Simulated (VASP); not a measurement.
Crystal: Sn.

```
Sn
1.0
     0.00000    3.25523    3.25523
     3.25523    0.00000    3.25523
     3.25523    3.25523    0.00000
Sn
2
Direct
  0.00000 0.00000 0.00000
  0.25000 0.25000 0.25000
```

This cell differs from its parent crystal: strain -0.9%.

Base run:

```yaml
Program: VASP 6.6.1
Functional: r2SCAN
Potentials_or_basis: VASP PAW PBE potentials, release 64 (Sn_d)
Cutoff: 520 eV
k_mesh: 6 × 6 × 6
Occupations: fermi-dirac, width 0.02 eV
Spin: no spin polarisation
```

Its results: band gap on the k mesh zero (filled and empty bands touch); pressure 1.2 GPa.

Task: The run is repeated on the same cell with these changes: functional from r2SCAN to PBE. What comes out?

Result: Band gap on the k mesh zero (bands 14 and 15 overlap by 0.11 eV); pressure 2.8 GPa.

Caveats: spin-orbit coupling is left out, which moves the levels of the heavy elements; the PAW data sets were made with another functional, which shifts forces and pressure a little (at least some runs).

Wall time of the runs with 2 atoms in the input: PBE single point, 22 s; r2SCAN single point, 68 s. They ran on one MPI rank of Intel Xeon Platinum 8259CL (Skylake/Cascade Lake). Each time covers all that its run computed. The hosts were shared with other jobs, which can slow a run.
